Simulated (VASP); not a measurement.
Write the native input for VASP 6.6.1 that does the following.

```yaml
Task: single point
Functional: PBE
Dispersion: D3(BJ)
Potentials_or_basis: VASP PAW PBE potentials, release 64 (Si)
Cutoff: 400 eV
k_mesh: 15 × 15 × 1
Occupations: gaussian, width 0.1 eV
Spin: no spin polarisation
Dipole_correction: yes
Further_INCAR_settings: ALGO = Normal; EDIFF = 1e-06; NBANDS = 11; NELMDL = -8
```

The structure of Si lies in POSCAR:

```
Si
1.0
    3.7920000000      0.0000000000      0.0000000000
   -1.8960000000      3.2839683312      0.0000000000
    0.0000000000      0.0000000000     28.0000000000
Si
2
Direct
    0.3333333333      0.6666666667      0.5178571429
    0.6666666667      0.3333333333      0.4821428571
```

The input as run:

INCAR

```
  PREC = Accurate
  ENCUT = 400
  EDIFF = 1E-6
  ISMEAR = 0
  SIGMA = 0.1
  LREAL = False
  LASPH = True
  NELM = 120
  ALGO = Normal
  ISIF = 2
  LWAVE = False
  LCHARG = True
  LDIPOL = True
  IDIPOL = 3
  DIPOL = 0.5 0.5 0.500
  GGA = PE
  IVDW = 12
  LELF = True
  LVHAR = True
  LVACPOTAV = True
  NBANDS = 11
  GGA_COMPAT = False
  NELMDL = -8
```

KPOINTS

```
Automatic mesh
0
Gamma
  15 15 1
```

Potentials or basis: VASP PAW PBE potentials, release 64 (Si).

Launch:

```bash
$ cat potpaw_PBE.64/Si/POTCAR > POTCAR
$ mpirun -np 1 vasp_std > vasp.out
```

Results of the run:

| Item | Value |
| --- | --- |
| Largest force | 1.983 eV/Å |
| Band gap on the k mesh | zero (bands 4 and 5 overlap by 0.62 eV) |
| Dispersion energy per atom | -0.196 eV |

It took 110 s on 1 thread of Intel Xeon 8481C, on a shared host, peak memory 0.4 GiB.
